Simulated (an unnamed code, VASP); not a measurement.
## InAs: VASP beside the unnamed code

```
In As
1.0
     0.00000    3.01800    3.01800
     3.01800    0.00000    3.01800
     3.01800    3.01800    0.00000
In As
1 1
Direct
  0.00000 0.00000 0.00000
  0.75000 0.75000 0.75000
```

Alike in both runs: task single point; functional HSE06; k mesh 4 × 4 × 4; occupations fermi-dirac, width 0.05 eV; non-collinear spin, spin-orbit coupling.

```csv
,VASP,unnamed code
version,VASP 6.6.1,unnamed code
potentials or method,"VASP PAW PBE potentials, release 64 (In_d, As)",unnamed-code PAW
plane-wave cutoff (eV),520,420
valence electrons in the cell,18,28
```

The unnamed code gave:

| Property | Result |
| --- | --- |
| pressure (GPa) | 2.4 |

Problem. Estimate VASP's values.

Solution. Pressure (GPa): 2.2.

VASP's potentials hold 18 valence electrons a cell and the unnamed code's 28, so a difference there can come from the potentials and not from the codes.

The k mesh is coarse, so the values compare programs but aren't converged.

How long it took:

- unnamed code: 128 s of wall time on 2 threads of an Intel Xeon at 2.7 GHz, started by `dft run input.yaml --threads 2 --pin off --max-ram 5632MiB --backend cpu --events-out ev --progress --plain --runs-dir out`.

Each run was timed once on a host shared with other jobs, which can slow it. A run may also have computed things that aren't shown. The unnamed code was a development build.
